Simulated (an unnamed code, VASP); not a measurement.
# BaMo: VASP beside the unnamed code

```
CELL_PARAMETERS angstrom
2.74799 -6.32467 0.00000
2.74799 6.32467 0.00000
0.00000 0.00000 3.73178
ATOMIC_POSITIONS crystal
Ba 0.86209 0.13791 0.25000
Ba 0.13791 0.86209 0.75000
Mo 0.55821 0.44179 0.25000
Mo 0.44179 0.55821 0.75000
```

Alike in both runs: functional PBE; k mesh 4 × 4 × 6; occupations gaussian, width 0.1 eV; no spin polarisation.

The unnamed code relaxed the structure, and its values are those at the end. VASP's run is a single point on that final structure, the one shown.

```csv
,VASP,unnamed code
version,VASP 6.6.1,unnamed code
potentials or method,"VASP PAW PBE potentials, release 64 (Ba_sv, Mo_sv)","scalar-relativistic, plane waves, PAW"
plane-wave cutoff (eV),520,420
valence electrons in the cell,48,48
```

|  | VASP | unnamed code | unnamed code less VASP |
| --- | --- | --- | --- |
| gap on the k mesh at the Fermi level (eV) | none | none | - |
| pressure (GPa) | 0.6 | -0.1 | -0.64 |
| rms of the force components (eV/Å) | 0.035 | 0.004 | -0.0319 |

A gap of «none» marks a metal or a gap that the smearing closes.

Neither program's run includes spin-orbit coupling.

Run times:

- unnamed code: 33 s of wall time on 1 thread of an Intel Xeon Platinum 8375C (Ice Lake), started by `dft run input.yaml --threads 1 --pin off --max-ram 2560MiB --backend cpu --events-out ev --progress --plain --runs-dir out`.

Each time is that of a single run on a host shared with other jobs, which can slow it. The unnamed code's time covers its whole relaxation, of 5 steps. The unnamed code was a development build.
